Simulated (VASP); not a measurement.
Ni: single point with BLYP

Ni:

```xyz
1
Lattice="0.0000 1.7866 1.7866 1.7866 0.0000 1.7866 1.7866 1.7866 0.0000" Properties=species:S:1:pos:R:3 pbc="T T T"
Ni    0.0000    0.0000    0.0000
```

```
Program                : VASP 6.6.1
Task                   : single point
Functional             : BLYP
Potentials or basis    : VASP PAW PBE potentials, release 64 (Ni)
Cutoff                 : 520 eV
k mesh                 : 8 × 8 × 8
Occupations            : fermi-dirac, width 0.1 eV
Spin                   : no spin polarisation
Dipole correction      : no
Further INCAR settings : ALGO = Normal; EDIFF = 1e-06; NBANDS = 11
```

- Pressure: 1.0 GPa
- Band gap on the k mesh: zero (bands 5 and 6 overlap by 0.93 eV)

Levels at points of the mesh, in eV from the Fermi level:
```csv
k point,band 1,band 2,band 3,band 4,band 5,band 6,band 7,band 8,band 9,band 10
"(0.00, 0.00, 0.00)",-8.39,-1.76,-1.76,-1.76,-0.75,-0.75,23.78,27.03,27.03,27.03
"(0.50, 0.00, 0.00)",-4.16,-1.81,-1.81,-0.05,-0.05,0.16,5.75,22.36,23.97,23.97
"(0.50, 0.50, 0.00)",-3.98,-3.45,-0.07,0.14,0.14,2.73,9.20,14.60,14.60,19.71
```

Run time: 7.9 s on 1 thread of AMD EPYC 7R13 Processor (Zen 3), with other jobs on the host, peak memory 0.09 GiB.

Caveat: the k points lie up to 0.38 Å⁻¹ apart, too coarse for converged energies and pressures of a metal; the PAW data sets were made with another functional, which shifts forces and pressure a little; the run has no spin polarisation. Spin polarisation is off, so any magnetic state and its effect on volume and gap are missing.
